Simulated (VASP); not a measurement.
**Cu3O2: single point with LDA**

The system is Cu3O2.

```
Cu O
1.0
    -1.95500    1.95500    3.58849
     1.95500   -1.95500    3.58849
     1.95500    1.95500   -3.58849
Cu O
3 2
Direct
  0.25000 0.75000 0.50000
  0.75000 0.25000 0.50000
  0.00000 0.00000 0.00000
  0.00000 0.50000 0.50000
  0.50000 0.00000 0.50000
```

```yaml
Program: VASP 6.6.1
Task: single point
Functional: LDA
Potentials_or_basis: VASP PAW LDA potentials, release 64 (Cu_sv_GW, O)
Cutoff: 820 eV
k_mesh: 14 × 14 × 14
Occupations: gaussian, width 0.15 eV
Spin: no spin polarisation
Dipole_correction: no
Further_INCAR_settings: ALGO = Normal; EDIFF = 1e-06; NBANDS = 42
```

The pressure is 0.0 GPa and the band gap on the k mesh is zero (an odd number of electrons rules out a gap without spin polarisation).

Stress tensor (GPa, compression positive):
```
-0.50  0.00  0.00
 0.00 -0.50  0.00
 0.00  0.00  0.98
```

Levels at points of the mesh, in eV from the Fermi level:
```
           k point  band 31  band 32  band 33  band 34  band 35  band 36  band 37  band 38  band 39  band 40
(0.00, 0.00, 0.00)    -1.83    -1.64    -0.96    -0.96     0.42     0.64     5.13     5.13     7.20     7.47
(0.50, 0.00, 0.00)    -1.72    -1.45    -1.08    -0.66    -0.21     2.89     3.38     8.32     8.57     8.69
(0.50, 0.50, 0.00)    -1.68    -0.57    -0.53    -0.25     0.10     1.44     3.64     3.91     8.01     9.71
(0.50, 0.50, 0.50)    -1.95    -1.64    -1.37    -0.41    -0.41     3.65     4.87     6.38     6.38     7.29
```

Wall time 21 min on 1 thread of Intel(R) Xeon(R) 6975P-C (Granite Rapids), with other jobs on the host, peak memory 0.95 GiB.

With open d or f shells a metallic result of LDA can be an artefact of self-interaction; +U or a hybrid may open a gap.
